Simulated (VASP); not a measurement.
# Si (Fd-3m) in VASP: relaxation of cell and atoms with LDA

Aim: the relaxation of cell and atoms of Si with LDA.

Everything below comes from runs of VASP 6.6.1. Logs are shortened: lines on timing, memory, paths and dates and some standing lists are left out, and cuts for length are marked.

**1. The cell of the first run**

Symmetry: Fd-3m, No. 227, cubic system. The conventional cell has a = 5.401 Å, b = 5.401 Å, c = 5.401 Å, α = 90.00°, β = 90.00°, γ = 90.00°. Si (site symmetry -43m) has 4 Si at 2.34 Å within 3.1 Å.

**2. Relaxation of cell and atoms, LDA**

Contents of INCAR:

```
  PREC = Accurate
  ENCUT = 500
  EDIFF = 1E-7
  ISMEAR = 0
  SIGMA = 0.02
  LREAL = F
  LASPH = T
  NELM = 120
  ALGO = Normal
  ISIF = 3
  LWAVE = F
  LCHARG = F
  GGA = CA
  IBRION = 2
  NSW = 100
  EDIFFG = -0.002
  GGA_COMPAT = F
  NELMIN = 4
```

Contents of KPOINTS:

```
Automatic mesh
0
Gamma
  12 12 12
```

Contents of POSCAR:

```
Si
1.0
    0.0000000000      2.7007329263      2.7007329263
    2.7007329263      0.0000000000      2.7007329263
    2.7007329263      2.7007329263      0.0000000000
Si
2
Direct
    0.0000000000      0.0000000000      0.0000000000
    0.2500000000      0.2500000000      0.2500000000
```

Potentials or basis: VASP PAW LDA potentials, release 64 (Si).

Launch:

```console
$ cat potpaw_LDA.64/Si/POTCAR > POTCAR
$ mpirun -np 1 vasp_std > vasp.out
```

OUTCAR:

```text
PREC = Accurate
   ENCUT = 500
   EDIFF = 1E-7
   ISMEAR = 0
   LREAL = F
   LASPH = T
   NELM = 120
   ISIF = 3
   GGA = CA
   IBRION = 2
   NSW = 100
   EDIFFG = -0.002
   NELMIN = 4

 ion  position               nearest neighbor table
   1  0.000  0.000  0.000-   2 2.34   2 2.34   2 2.34   2 2.34
   2  0.250  0.250  0.250-   1 2.34   1 2.34   1 2.34   1 2.34

  LATTYP: Found a face centered cubic cell.
 ALAT       =     5.4014658526

  Lattice vectors:

 A1 = (   0.0000000000,   2.7007329263,   2.7007329263)
 A2 = (   2.7007329263,   0.0000000000,   2.7007329263)
 A3 = (   2.7007329263,   2.7007329263,   0.0000000000)

Analysis of symmetry for initial positions (statically):
=====================================================================
 Subroutine PRICEL returns:
 Original cell was already a primitive cell.

 Routine SETGRP: Setting up the symmetry group for a
 face centered cubic supercell.

 Subroutine GETGRP returns: Found 48 space group operations
 (whereof 24 operations were pure point group operations)
 out of a pool of 48 trial point group operations.

The static configuration has the point symmetry T_d .
 The point group associated with its full space group is O_h .

Analysis of symmetry for dynamics (positions and initial velocities):
=====================================================================
 Subroutine PRICEL returns:
 Original cell was already a primitive cell.

 Routine SETGRP: Setting up the symmetry group for a
 face centered cubic supercell.

 Subroutine GETGRP returns: Found 48 space group operations
 (whereof 24 operations were pure point group operations)
 out of a pool of 48 trial point group operations.

The dynamic configuration has the point symmetry T_d .
 The point group associated with its full space group is O_h .

 Subroutine INISYM returns: Found 48 space group operations
 (whereof 24 operations are pure point group operations),
 and found     1 'primitive' translations

----------------------------------------------------------------------------------------

                                     Primitive cell

  volume of cell :      39.3981

  direct lattice vectors                    reciprocal lattice vectors
[... 99 lines left out ...]
   NUPDOWN=      -1.0000    fix difference up-down
   EMIN   =  10.00;   EMAX   =-10.00  energy-range for DOS
   EFERMI =   0.00;   METHOD = LEGACY
   ISMEAR =     0;   SIGMA  =   0.02  broadening in eV -4-tet -1-fermi 0-gaus
   EFERMI_NEDOS =   21; number of points for ismear=-14 and -15
   IALGO  =     38    algorithm
   IMIX   =      4    mixing-type and parameters
     AMIX     =   0.40;   BMIX     =  1.00
     AMIX_MAG =   1.60;   BMIX_MAG =  1.00
  volume/ion in A,a.u.               =      19.70       132.94
  Fermi-wavevector in a.u.,A,eV,Ry     =   0.962232  1.818355 12.597507  0.925891
  Thomas-Fermi vector in A             =   2.091673
   LORBIT       =      0    0 simple, 1 ext, 2 COOP (PROOUT), +10 PAW based schemes
   GGA     = CA    functional components
   LHFCALC =     F    Hartree Fock is set to
   AEXX    =    0.0000 exact exchange contribution
   IVDW    =     0    specifies the selected vdW correction
   LEPSILON=     F    determine dielectric tensor
   LRPA    =     F    only Hartree local field effects (RPA)
 conjugate gradient relaxation of ions
 non-spin polarized calculation
 Gauss-broadening in eV      SIGMA  =   0.02
  energy-cutoff  :      500.00
  volume of cell :       39.40
 maximum number of plane-waves:      1018
   NGX = 13   NGY = 13   NGZ = 13

--------------------------------------- Ionic step        1  -------------------------------------------

 number of electron       8.0000001 magnetization

 Free energy of the ion-electron system (eV)
  ---------------------------------------------------
  ext. energy  EPLUGINS =         0.00000000
  ---------------------------------------------------
  free energy    TOTEN  =       -11.91969765 eV

  energy without entropy =      -11.91969765  energy(sigma->0) =      -11.91969765

------------------------ aborting loop because EDIFF is reached ----------------------------------------

  FORCE on cell =-STRESS in cart. coord.  units (eV):
  Direction    XX          YY          ZZ          XY          YZ          ZX
  --------------------------------------------------------------------------------------
  -------------------------------------------------------------------------------------
  Total        0.0178044      0.0178044      0.0178044      0.0000000      0.0000000     -0.0000000
  in kB        0.7240398      0.7240398      0.7240398      0.0000000      0.0000000     -0.0000000
  external PRESSURE =       0.7240398 kB  Pullay stress =       0.0000000 kB
[... 59 lines left out ...]
--------------------------------------- Ionic step        3  -------------------------------------------

 number of electron       8.0000001 magnetization

 Free energy of the ion-electron system (eV)
  ---------------------------------------------------
  ext. energy  EPLUGINS =         0.00000000
  ---------------------------------------------------
  free energy    TOTEN  =       -11.91970414 eV

  energy without entropy =      -11.91970414  energy(sigma->0) =      -11.91970414

 E-fermi :   6.0138     XC(G=0):  -9.6639

 val. band max:        5.9282715808   @ k =   0.0000   0.0000   0.0000
 cond. band min:       6.3711310883   @ k =   0.4167   0.4167   0.0000
 fundamental gap:      0.4428595075
 Fermi energy:         6.0138455694

 k-point     1 :       0.0000    0.0000    0.0000
  band No.  band energies     occupation
      1      -6.1350      2.00000
      2       5.9283      2.00000
      3       5.9283      2.00000
      4       5.9283      2.00000
      5       8.4590      0.00000
      6       8.4590      0.00000
      7       8.4590      0.00000
      8       9.3151      0.00000
[... 243 lines left out ...]
 k-point    24 :      -0.4167    0.1667    0.0000
  band No.  band energies     occupation
      1      -3.4818      2.00000
      2      -0.9145      2.00000
      3       2.8840      2.00000
      4       4.3162      2.00000
      5       8.0365      0.00000
      6       9.9460      0.00000
      7      10.2852      0.00000
      8      13.8599      0.00000

 [... further k-points ...]

------------------------ aborting loop because EDIFF is reached ----------------------------------------

  FORCE on cell =-STRESS in cart. coord.  units (eV):
  Direction    XX          YY          ZZ          XY          YZ          ZX
  --------------------------------------------------------------------------------------
  -------------------------------------------------------------------------------------
  Total       -0.0002189     -0.0002189     -0.0002189     -0.0000000     -0.0000000      0.0000000
  in kB       -0.0088946     -0.0088946     -0.0088946     -0.0000000     -0.0000000      0.0000000
  external PRESSURE =      -0.0088946 kB  Pullay stress =       0.0000000 kB
[... 17 lines left out ...]
  FREE ENERGIE OF THE ION-ELECTRON SYSTEM (eV)
  ---------------------------------------------------
  free  energy   TOTEN  =       -11.9197041408 eV

  energy  without entropy=      -11.9197041408  energy(sigma->0) =      -11.91970414

 reached required accuracy - stopping structural energy minimisation
```

OSZICAR:

```text
N       E                     dE             d eps       ncg     rms          rms(c)
DAV:   1     0.599218292165E+01    0.59922E+01   -0.32897E+03  1152   0.751E+02
DAV:   2    -0.119278441680E+02   -0.17920E+02   -0.16930E+02  1792   0.823E+01
DAV:   3    -0.121901760859E+02   -0.26233E+00   -0.26233E+00  1440   0.124E+01
[... 15 lines left out ...]
       N       E                     dE             d eps       ncg     rms          rms(c)
DAV:   1    -0.119197061135E+02   -0.55523E-05   -0.66680E-05  1376   0.467E-02    0.750E-03
DAV:   2    -0.119197047699E+02    0.13436E-05   -0.13502E-06  1512   0.792E-03    0.475E-03
DAV:   3    -0.119197041428E+02    0.62713E-06   -0.15151E-06  1416   0.618E-03    0.119E-03
DAV:   4    -0.119197041408E+02    0.19595E-08   -0.13301E-08   696   0.109E-03
   3 F= -.11919704E+02 E0= -.11919704E+02  d E =-.649355E-05
```

CONTCAR:

```text
Si
   1.00000000000000
     0.0000000000000000    2.7014023264490614    2.7014023264490614
     2.7014023264490614    0.0000000000000000    2.7014023264490614
     2.7014023264490614    2.7014023264490614   -0.0000000000000000
  Si
     2
Direct
     0.0000000000000000    0.0000000000000000    0.0000000000000000
     0.2500000000000000    0.2500000000000000    0.2500000000000000

  0.00000000E+00  0.00000000E+00  0.00000000E+00
  0.00000000E+00  0.00000000E+00  0.00000000E+00
```

Wall time 20 s (1 thread of Intel Xeon 8481C, shared host); peak memory 0.14 GiB.

What came out:

* Free energy: -11.9197 eV
* Relaxed volume: 19.71 Å³/atom
* Relaxed cell: a = 3.820 Å, b = 3.820 Å, c = 3.820 Å, α = 60.00°, β = 60.00°, γ = 60.00°
* Space group after relaxing (to 0.1 Å): Fd-3m (No. 227)
* Energy gained by relaxing: 0.0 meV/atom
* Ionic steps: 3
* Pressure after relaxing: 0.0 GPa
* Band gap on the k mesh: 0.44 eV (least direct gap 2.53 eV)

Final structure:
```cif
data_structure
_symmetry_space_group_name_H-M 'P 1'
_symmetry_Int_Tables_number 1
_cell_length_a 3.8204
_cell_length_b 3.8204
_cell_length_c 3.8204
_cell_angle_alpha 60.000
_cell_angle_beta 60.000
_cell_angle_gamma 60.000
_cell_volume 39.43
loop_
_atom_site_label
_atom_site_type_symbol
_atom_site_fract_x
_atom_site_fract_y
_atom_site_fract_z
_atom_site_occupancy
Si1 Si 0.00000 0.00000 0.00000 1
Si2 Si 0.25000 0.25000 0.25000 1
```

Levels at points of the mesh, in eV from the valence-band top:
```csv
k point,band 2,band 3,band 4,band 5,band 6,band 7
"(0.00, 0.00, 0.00)",0.00,0.00,0.00,2.53,2.53,2.53
"(0.50, 0.00, 0.00)",-7.06,-1.21,-1.21,1.48,3.29,3.29
"(0.50, 0.50, 0.00)",-7.86,-2.89,-2.89,0.58,0.58,10.11
```

A k mesh can miss the band edges.
